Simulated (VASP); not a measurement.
Here is a VASP 6.6.1 calculation.

INCAR

```
SYSTEM = Ti7Al24
PREC     = Accurate       ! precision mode
ENCUT    = 400            ! plane-wave cutoff, eV
EDIFF    = 1E-6           ! SCF threshold, eV
ISMEAR   = 1              ! smearing method
SIGMA    = 0.1            ! smearing width, eV
LREAL    = Auto         
LASPH    = .True.         ! aspherical terms in the spheres
NELM     = 120            ! most SCF steps
ALGO     = Normal         ! electronic algorithm
ISIF     = 2              ! what is computed and relaxed
LWAVE    = .False.        ! write WAVECAR
LCHARG   = .True.         ! write CHGCAR
GGA      = PS             ! functional
LELF     = .True.         ! ELF
LVHAR    = .True.       
NBANDS   = 99             ! bands
GGA_COMPAT= .False.
```

File KPOINTS:

```
regular mesh
0
Gamma
  2 2 2
  0 0 0
```

POSCAR

```
Ti7Al24
1.0
    7.6895028900      0.0000000000      0.0000000000
    0.0000000000      7.6895028900      0.0000000000
    0.0000000000      0.0000000000      8.6237151200
Ti Al
7 24
Direct
    0.0022618200     -0.0037917800     -0.0001712600
    0.0022746700      0.5010299200     -0.0001739000
    0.2499059100      0.2485632600      0.4997835800
    0.4975349000     -0.0038196500     -0.0001730600
    0.7498538200      0.2485346700      0.4997713300
    0.4975064400      0.5010259600     -0.0001589500
    0.7498911600      0.7485803600      0.4998095800
    0.0114633900     -0.0130250100      0.4998111000
    0.2499063800      0.2486211800     -0.0001776900
   -0.0011560200      0.2486139700      0.2505417100
    0.2498389500      0.0041104500      0.7527205300
   -0.0011453600      0.2486402400      0.7490778000
    0.2498803900      0.0041181000      0.2468929600
    0.0115077900      0.5101769000      0.4998277300
    0.2498936100      0.7486247900     -0.0001850700
   -0.0055426600      0.7485773200      0.2469164500
    0.2499181400      0.4931258300      0.7527760700
   -0.0055760700      0.7486143900      0.7527451800
    0.2499002600      0.4930545300      0.2468843300
    0.4883386800     -0.0130864700      0.4998195300
    0.7498928000      0.2486199500     -0.0001894400
    0.5009502700      0.2485482000      0.2505423300
    0.7498775500     -0.0003336900      0.7490806000
    0.5009067700      0.2485646400      0.7490678300
    0.7499221900     -0.0004000000      0.2505425000
    0.4882685900      0.5101631400      0.4997931100
    0.7499092300      0.7486024500     -0.0002029200
    0.5053472600      0.7486079600      0.2469098400
    0.7498636300      0.4975508500      0.7490944900
    0.5053670400      0.7486088500      0.7527222500
    0.7498856200      0.4975798400      0.2505390300
```

Potentials or basis: VASP PAW PBE potentials, release 64 (Ti_sv, Al).

Command:

```sh
$ cat potpaw_PBE.64/Ti_sv/POTCAR potpaw_PBE.64/Al/POTCAR > POTCAR
$ mpirun -np 1 vasp_std > vasp.out
```

Problem. Predict the pressure.

Solution. -2.8 GPa.

Problem. Predict the largest force.

Solution. 0.046 eV/Å.

Problem. What does it give for the band gap on the k mesh?

Solution. Zero (bands 78 and 79 overlap by 0.67 eV).

Forces in eV/Å, atoms in the order of the input:
```
Ti   0.018 -0.013 -0.002
Ti   0.015  0.012 -0.001
Ti  -0.001 -0.001  0.003
Ti  -0.019 -0.012 -0.002
Ti   0.002  0.002  0.003
Ti  -0.014  0.014 -0.002
Ti   0.001 -0.002  0.000
Al  -0.021  0.024  0.000
Al   0.000 -0.001  0.000
Al   0.009 -0.002 -0.003
Al   0.003  0.018  0.040
Al   0.010 -0.002  0.003
Al   0.000  0.018 -0.040
Al  -0.024 -0.022  0.000
Al   0.000  0.001  0.001
Al  -0.021  0.000 -0.040
Al  -0.001 -0.020  0.038
Al  -0.021 -0.001  0.039
Al   0.000 -0.017 -0.039
Al   0.019  0.026  0.000
Al   0.000  0.001  0.001
Al  -0.009  0.000 -0.003
Al   0.001 -0.012  0.003
Al  -0.010  0.000  0.003
Al  -0.001 -0.011 -0.003
Al   0.024 -0.021  0.000
Al  -0.001  0.001  0.001
Al   0.021 -0.001 -0.041
Al   0.001  0.011  0.002
Al   0.020  0.000  0.041
Al   0.000  0.010 -0.002
```

Caveat: the k points lie up to 0.41 Å⁻¹ apart, too coarse for converged energies and pressures of a metal; the PAW data sets were made with another functional, which shifts forces and pressure a little.

The PBEsol single point behind this (31 atoms in its input) took 7.5 min of wall time on one MPI rank of virtual AMD Turin. The host was shared, so the time is rough.
